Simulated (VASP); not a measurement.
# BiCl (P1) in VASP: single point with r2SCAN

Aim: the single point of BiCl with r2SCAN.

All numbers are computed with VASP 6.6.1; they aren't measurements. Logs are shortened: lines on timing, memory, paths and dates and some standing lists are left out, and cuts for length are marked.

## Step 1: The cell of the first run

The typed cell holds 4 atoms: a = 4.338 Å, b = 6.251 Å, c = 4.840 Å, α = 89.09°, β = 92.83°, γ = 68.10°.

## Step 2: Single point, r2SCAN

Input file POSCAR:

```
BiCl
1.0
    4.3362470000     -0.0602230000      0.1063800000
    2.2530300000     -5.8301640000     -0.0526780000
   -0.1219120000     -0.0860540000     -4.8377460000
Bi Cl
2 2
Direct
    0.3952410000      0.2139130000      0.7344880000
    0.6275200000      0.7857620000      0.2536380000
    0.1300650000      0.7422020000      0.7475970000
    0.8989520000      0.2560050000      0.2572140000
```

Input file INCAR.step1:

```
ALGO     = Normal         # electronic algorithm
EDIFF    = 1E-5           # SCF threshold, eV
ENCUT    = 550            # plane-wave cutoff, eV
GGA      = PE             # functional
GGA_COMPAT= False        
ISMEAR   = -1             # smearing method
LASPH    = True           # aspherical terms in the spheres
LCHARG   = False          # write CHGCAR
LREAL    = False          # projectors in reciprocal space
LWAVE    = True           # write WAVECAR
NBANDS   = 30             # bands
NELM     = 120            # most SCF steps
PREC     = Accurate       # precision mode
SIGMA    = 0.1            # smearing width, eV
```

Input file INCAR.step2:

```
ALGO     = Normal         # electronic algorithm
EDIFF    = 1E-6           # SCF threshold, eV
ENCUT    = 550            # plane-wave cutoff, eV
GGA_COMPAT= False        
ISIF     = 2              # what is computed and relaxed
ISMEAR   = -1             # smearing method
ISTART   = 1            
LASPH    = True           # aspherical terms in the spheres
LCHARG   = False          # write CHGCAR
LMIXTAU  = True         
LREAL    = False          # projectors in reciprocal space
LWAVE    = False          # write WAVECAR
METAGGA  = R2SCAN         # meta-GGA
NBANDS   = 30             # bands
NELM     = 120            # most SCF steps
PREC     = Accurate       # precision mode
SIGMA    = 0.1            # smearing width, eV
```

Input file KPOINTS:

```
Automatic mesh
0
Gamma
  5 3 4
  0.5 0.5 0
```

Potentials or basis: VASP PAW PBE potentials, release 64 (Bi_d, Cl).

Launch:

```
$ cat potpaw_PBE.64/Bi_d/POTCAR potpaw_PBE.64/Cl/POTCAR > POTCAR
$ cp INCAR.step1 INCAR
$ mpirun -np 1 vasp_std > vasp.out
$ cp INCAR.step2 INCAR
$ mpirun -np 1 vasp_std > vasp.out
```

OUTCAR:

```text
EDIFF = 1E-6
   ENCUT = 550
   ISIF = 2
   ISMEAR = -1
   ISTART = 1
   LASPH = True
   LREAL = False
   METAGGA = R2SCAN
   NELM = 120
   PREC = Accurate

 ion  position               nearest neighbor table
   1  0.395  0.214  0.734-   4 3.02   3 3.07   2 3.47   2 3.47
   2  0.628  0.786  0.254-   4 3.07   3 3.09   3 3.27   1 3.47   1 3.47
   3  0.130  0.742  0.748-   1 3.07   2 3.09   2 3.27
   4  0.899  0.256  0.257-   1 3.02   2 3.07

  LATTYP: Found a triclinic cell.
 ALAT       =     4.3379697508
 B/A-ratio  =     2.0374612433
 C/A-ratio  =     1.1157401268
 COS(alpha) =     0.0130022639
 COS(beta)  =     0.0494426874
 COS(gamma) =     0.7546295497

  Lattice vectors:

 A1 = (  -4.3362470000,   0.0602230000,  -0.1063800000)
 A2 = (  -6.5892770000,   5.8903870000,  -0.0537020000)
 A3 = (  -0.1219120000,  -0.0860540000,  -4.8377460000)

Analysis of symmetry for initial positions (statically):
=====================================================================
 Subroutine PRICEL returns:
 Original cell was already a primitive cell.

 Routine SETGRP: Setting up the symmetry group for a
 triclinic supercell.

 Subroutine GETGRP returns: Found  1 space group operations
 (whereof  1 operations were pure point group operations)
 out of a pool of  2 trial point group operations.

The static configuration has the point symmetry C_1 .

Analysis of symmetry for dynamics (positions and initial velocities):
=====================================================================
 Subroutine PRICEL returns:
 Original cell was already a primitive cell.

 Routine SETGRP: Setting up the symmetry group for a
 triclinic supercell.

 Subroutine GETGRP returns: Found  1 space group operations
 (whereof  1 operations were pure point group operations)
 out of a pool of  2 trial point group operations.

The dynamic configuration has the point symmetry C_1 .

 Subroutine INISYM returns: Found  1 space group operations
 (whereof  1 operations are pure point group operations),
 and found     1 'primitive' translations

----------------------------------------------------------------------------------------

                                     Primitive cell

  volume of cell :     121.5305

  direct lattice vectors                    reciprocal lattice vectors
     4.336247000 -0.060223000  0.106380000     0.232043104  0.089738848 -0.007443802
     2.253030000 -5.830164000 -0.052678000    -0.002472613 -0.172505576  0.003130846
    -0.121912000 -0.086054000 -4.837746000     0.005129454  0.003851725 -0.206905612

  length of vectors
     4.337969751  6.250578487  4.840046920     0.248902538  0.172551702  0.207005023

  position of ions in fractional coordinates (direct lattice)
     0.395241000  0.213913000  0.734488000
     0.627520000  0.785762000  0.253638000
     0.130065000  0.742202000  0.747597000
     0.898952000  0.256005000  0.257214000

  ion indices of the primitive-cell ions
   primitive index   ion index
                 1           1
                 2           2
                 3           3
                 4           4

----------------------------------------------------------------------------------------

 KPOINTS: Automatic mesh

Automatic generation of k-mesh.
 Grid dimensions read from file:
 generate k-points for:    5    3    4

 Generating k-lattice:

  Cartesian coordinates                     Fractional coordinates (reciprocal lattice)
     0.046408621  0.017947770 -0.001488760     0.200000000 -0.000000000  0.000000000
    -0.000824204 -0.057501859  0.001043615     0.000000000  0.333333333  0.000000000
     0.001282364  0.000962931 -0.051726403    -0.000000000 -0.000000000  0.250000000

  Length of vectors
     0.049780508  0.057517234  0.051751256

  Shift w.r.t. Gamma in fractional coordinates (k-lattice)
     0.500000000  0.500000000  0.000000000

 Subroutine IBZKPT returns following result:
 ===========================================

 Found     31 irreducible k-points:

 Following reciprocal coordinates:
            Coordinates               Weight
  0.100000  0.166667 -0.000000      2.000000
  0.300000  0.166667  0.000000      2.000000
  0.500000  0.166667  0.000000      2.000000
 -0.300000  0.166667  0.000000      2.000000
 -0.100000  0.166667 -0.000000      2.000000
  0.100000  0.500000 -0.000000      2.000000
[... 16 lines left out ...]
 -0.100000 -0.166667  0.250000      2.000000
  0.100000  0.166667  0.500000      2.000000
 [... further k-points ...]
   k-points           NKPTS =     31   k-points in BZ     NKDIM =     31   number of bands    NBANDS=     30
   number of dos      NEDOS =    301   number of ions     NIONS =      4
   total plane-waves  NPLWV =  69120
   dimension x,y,z NGX =    36 NGY =   48 NGZ =   40
   dimension x,y,z NGXF=    72 NGYF=   96 NGZF=   80
   ions per type =               2   2
   NGX,Y,Z   is equivalent  to a cutoff of  13.80, 12.77, 13.74 a.u.
   NGXF,Y,Z  is equivalent  to a cutoff of  27.59, 25.53, 27.48 a.u.
 SYSTEM =  unknown system
   PREC   = accura    normal or accurate (medium, high low for compatibility)
   ISTART =      1    job   : 0-new  1-cont  2-samecut
   ICHARG =      0    charge: 1-file 2-atom 10-const
   ISPIN  =      1    spin polarized calculation?
   LNONCOLLINEAR =      F non collinear calculations
   LSORBIT =      F    spin-orbit coupling
   LASPH  =      T    aspherical Exc in radial PAW
   ENCUT  =  550.0 eV  40.42 Ry    6.36 a.u.   8.30 11.95  9.26*2*pi/ulx,y,z
   NELM   =    120;   NELMIN=  2; NELMDL=  0     # of ELM steps
   EDIFF  = 0.1E-05   stopping-criterion for ELM
   LREAL  =      F    real-space projection
   EDIFFG = 0.1E-04   stopping-criterion for IOM
   NSW    =      0    number of steps for IOM
   IBRION =     -1    ionic relax: 0-MD 1-quasi-New 2-CG
   NFREE  =      0    steps in history (QN), initial steepest desc. (CG)
   ISIF   =      2    stress and relaxation
   ISYM   =      2    0-nonsym 1-usesym 2-fastsym
   POTIM  = 0.5000    time-step for ionic-motion
   TEBEG  =    0.0;   TEEND  =   0.0 temperature during run
   PSTRESS=    0.0 pullay stress
   NELECT =      44.0000    total number of electrons
   NUPDOWN=      -1.0000    fix difference up-down
   EMIN   =  10.00;   EMAX   =-10.00  energy-range for DOS
   EFERMI =   0.00;   METHOD = LEGACY
   ISMEAR =    -1;   SIGMA  =   0.10  broadening in eV -4-tet -1-fermi 0-gaus
   EFERMI_NEDOS =   21; number of points for ismear=-14 and -15
   IALGO  =     38    algorithm
   IMIX   =      4    mixing-type and parameters
     AMIX     =   0.40;   BMIX     =  1.00
     AMIX_MAG =   1.60;   BMIX_MAG =  1.00
  volume/ion in A,a.u.               =      30.38       205.03
  Fermi-wavevector in a.u.,A,eV,Ry     =   1.166802  2.204937 18.523347  1.361428
  Thomas-Fermi vector in A             =   2.303311
   LORBIT       =      0    0 simple, 1 ext, 2 COOP (PROOUT), +10 PAW based schemes
   METAGGA = R2SCAN    functional components
   LHFCALC =     F    Hartree Fock is set to
   AEXX    =    0.0000 exact exchange contribution
   IVDW    =     0    specifies the selected vdW correction
   LEPSILON=     F    determine dielectric tensor
   LRPA    =     F    only Hartree local field effects (RPA)
 non-spin polarized calculation
  energy-cutoff  :      550.00
  volume of cell :      121.53
 maximum number of plane-waves:      3577
 NGX is ok and might be reduce to    36
   NGX = 17   NGY = 23   NGZ = 19

 number of electron      44.0000000 magnetization

 Free energy of the ion-electron system (eV)
  ---------------------------------------------------
  ext. energy  EPLUGINS =         0.00000000
  ---------------------------------------------------
  free energy    TOTEN  =      -129.56533102 eV

  energy without entropy =     -129.45638828  energy(sigma->0) =     -129.51085965

 E-fermi :   4.8592     XC(G=0):  -9.6688

 val. band max:        4.8445019710   @ k =   0.3000   0.5000   0.0000
 cond. band min:       4.8609547771   @ k =   0.3000   0.1667   0.0000
 fundamental gap:      0.0164528061
 Fermi energy:         4.8591885834

 k-point     1 :       0.1000    0.1667   -0.0000
  band No.  band energies     occupation
      1     -19.2829      2.00000
      2     -19.2446      2.00000
      3     -19.2248      2.00000
      4     -19.2172      2.00000
      5     -19.2059      2.00000
      6     -19.1984      2.00000
[... 22 lines left out ...]
     29      11.2037      0.00000
     30      12.0187      0.00000

 k-point     2 :       0.3000    0.1667    0.0000
  band No.  band energies     occupation
      1     -19.2759      2.00000
      2     -19.2410      2.00000
      3     -19.2266      2.00000
      4     -19.2162      2.00000
      5     -19.2067      2.00000
      6     -19.1999      2.00000
[... 22 lines left out ...]
     29      12.2163      0.00000
     30      12.4316      0.00000

 k-point     3 :       0.5000    0.1667    0.0000
  band No.  band energies     occupation
      1     -19.2724      2.00000
      2     -19.2391      2.00000
      3     -19.2284      2.00000
      4     -19.2146      2.00000
      5     -19.2062      2.00000
      6     -19.2003      2.00000
[... 22 lines left out ...]
     29      12.4545      0.00000
     30      13.6169      0.00000

 k-point     4 :      -0.3000    0.1667    0.0000
  band No.  band energies     occupation
      1     -19.2770      2.00000
      2     -19.2396      2.00000
      3     -19.2275      2.00000
      4     -19.2165      2.00000
      5     -19.2050      2.00000
      6     -19.1993      2.00000
[... 22 lines left out ...]
     29      12.5238      0.00000
     30      12.8275      0.00000

 k-point     5 :      -0.1000    0.1667   -0.0000
  band No.  band energies     occupation
      1     -19.2836      2.00000
      2     -19.2436      2.00000
      3     -19.2252      2.00000
      4     -19.2180      2.00000
      5     -19.2044      2.00000
      6     -19.1981      2.00000
[... 22 lines left out ...]
     29      11.7121      0.00000
     30      12.2187      0.00000
[... 526 lines left out ...]
     29      13.5835      0.00000
     30      14.1893      0.00000

 k-point    22 :      -0.3000   -0.1667    0.2500
  band No.  band energies     occupation
      1     -19.2726      2.00000
      2     -19.2512      2.00000
      3     -19.2281      2.00000
      4     -19.2191      2.00000
      5     -19.2043      2.00000
      6     -19.1998      2.00000
[... 22 lines left out ...]
     29      12.7118      0.00000
     30      13.4243      0.00000

 k-point    23 :      -0.1000   -0.1667    0.2500
  band No.  band energies     occupation
      1     -19.2797      2.00000
      2     -19.2538      2.00000
      3     -19.2260      2.00000
      4     -19.2205      2.00000
      5     -19.2018      2.00000
      6     -19.1970      2.00000
[... 22 lines left out ...]
     29      12.1601      0.00000
     30      13.5527      0.00000

 k-point    24 :       0.1000    0.1667    0.5000
  band No.  band energies     occupation
      1     -19.2740      2.00000
      2     -19.2630      2.00000
      3     -19.2277      2.00000
      4     -19.2229      2.00000
      5     -19.1988      2.00000
      6     -19.1957      2.00000
[... 22 lines left out ...]
     29      12.8823      0.00000
     30      13.1273      0.00000

 [... further k-points ...]
[... 5 lines left out ...]
  --------------------------------------------------------------------------------------
  -------------------------------------------------------------------------------------
  Total       -0.3056702     -0.8666185     -3.4000727      0.3175819     -0.3336942      0.6981447
  in kB       -4.0297525    -11.4249202    -44.8242903      4.1867882     -4.3992018      9.2038740
  external PRESSURE =     -20.0929877 kB  Pullay stress =       0.0000000 kB

 VOLUME and BASIS-vectors are now :
 -----------------------------------------------------------------------------
  energy-cutoff  :      550.00
  volume of cell :      121.53
      direct lattice vectors                 reciprocal lattice vectors
     4.336247000 -0.060223000  0.106380000     0.232043104  0.089738848 -0.007443802
     2.253030000 -5.830164000 -0.052678000    -0.002472613 -0.172505576  0.003130846
    -0.121912000 -0.086054000 -4.837746000     0.005129454  0.003851725 -0.206905612

 POSITION                                       TOTAL-FORCE (eV/Angst)
 -----------------------------------------------------------------------------------
      2.10627     -1.33416     -3.52249         0.105095      1.374028     -0.021092
      4.46051     -4.64074     -1.20167        -0.098199     -1.366874      0.007087
      2.14506     -4.39933     -3.64195         0.108203      0.252366     -0.062758
      4.44351     -1.56882     -1.16219        -0.115099     -0.259521      0.076763
 -----------------------------------------------------------------------------------
    total drift:                               -0.000638      0.000319     -0.000881

  FREE ENERGIE OF THE ION-ELECTRON SYSTEM (eV)
  ---------------------------------------------------
  free  energy   TOTEN  =      -129.5653310245 eV

  energy  without entropy=     -129.4563882849  energy(sigma->0) =     -129.51085965
```

Run time: 7.3 min. Hardware: 1 thread of Intel Xeon 8481C, shared host; peak memory 0.32 GiB.

Results:

* Free energy: -129.5653 eV
* Pressure: -2.0 GPa
* Largest force: 1.378 eV/Å
* Band gap on the k mesh: zero (bands 22 and 23 overlap by 0.99 eV)

Forces on the atoms (eV/Å):
```
Bi   0.105  1.374 -0.021
Bi  -0.098 -1.367  0.007
Cl   0.108  0.252 -0.063
Cl  -0.115 -0.260  0.077
```

Caveat: the k points lie up to 0.36 Å⁻¹ apart, too coarse for converged energies and pressures of a metal; the PAW data sets were made with another functional, which shifts forces and pressure a little; spin-orbit coupling is left out, which moves the levels of the heavy elements.
